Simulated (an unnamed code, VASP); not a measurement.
# Be in VASP and in the unnamed code

Contents of INCAR:

```
PREC = Accurate
ENCUT = 600
EDIFF = 1E-6
ISMEAR = -1
SIGMA = 0.05
LREAL = False
LASPH = True
NELM = 60
ALGO = Normal
ISIF = 3
LWAVE = False
LCHARG = False
GGA = PS
IBRION = 2
NSW = 100
EDIFFG = -0.003
```

Contents of KPOINTS:

```
regular mesh
0
Gamma
  25 25 14
```

The input POSCAR:

```
Be
1.0
    2.2866000000      0.0000000000      0.0000000000
   -1.1433000000      1.9802536883      0.0000000000
    0.0000000000      0.0000000000      3.5833000000
Be
2
Direct
    0.3333333333      0.6666666667      0.2500000000
    0.6666666667      0.3333333333      0.7500000000
```

Input for the unnamed code:

```yaml
crystal:
  lattice:
    - [2.2866, 0.0, 0.0]
    - [-1.1433, 1.9802536883, 0.0]
    - [0.0, 0.0, 3.5833]
  atoms:
    - { symbol: Be, position: [0.3333333333, 0.6666666667, 0.25] }
    - { symbol: Be, position: [0.6666666667, 0.3333333333, 0.75] }
kpoints:
  mp_grid: { grid: [25, 25, 14] }
scf:
  occupations: { method: fermi_dirac, width: 0.05 }
hamiltonian:
  xc: pbesol
  pseudopotentials: { kind: paw }
output:
  forces: true
  stress: true
  write_density: true
  write_potential: true
  elf: true
  volumetric_format: npy
relax:
  f_tol: 0.003
  max_steps: 80
  cell: {}
```

Alike in both runs: task relaxation of cell and atoms; functional PBEsol; k mesh 25 × 25 × 14; occupations fermi-dirac, width 0.05 eV; no spin polarisation.

```csv
,VASP,unnamed code
version,VASP 6.6.1,unnamed code
potentials or method,"VASP PAW PBE potentials, release 64 (Be)","PAW with the unnamed code's default frozen-core files, scalar-relativistic"
plane-wave cutoff (eV),600,420
valence electrons in the cell,4,4
```

VASP gave:

```
relaxed volume (Å³/atom)                                                      : 7.86
relaxed length of the cell vector where the two differ most in proportion (Å) : 3.564
```

Problem. What did the unnamed code give for the same quantities?

Solution. Relaxed volume (Å³/atom): 7.83; relaxed length of the cell vector where the two differ most in proportion (Å): 3.561.

VASP's potentials were made for PBE, not for PBEsol.

Run times:

|  | VASP | unnamed code |
| --- | --- | --- |
| wall time | not given | 14 s |
| run on | 1 core | 1 thread |
| processor | Intel Xeon Platinum 8488C (Sapphire Rapids) | Arm Neoverse V2 |
| launch command | `mpirun -np 1 vasp_std > vasp.out` | `dft run input.yaml --threads 1 --pin off --max-ram 3072MiB --backend cpu --events-out ev --progress --plain --runs-dir out` |

Each run was timed once on a host shared with other jobs, which can slow it. The unnamed code's time covers its whole relaxation, of 6 steps. The unnamed code was a development build. These times show the scale of the cost.
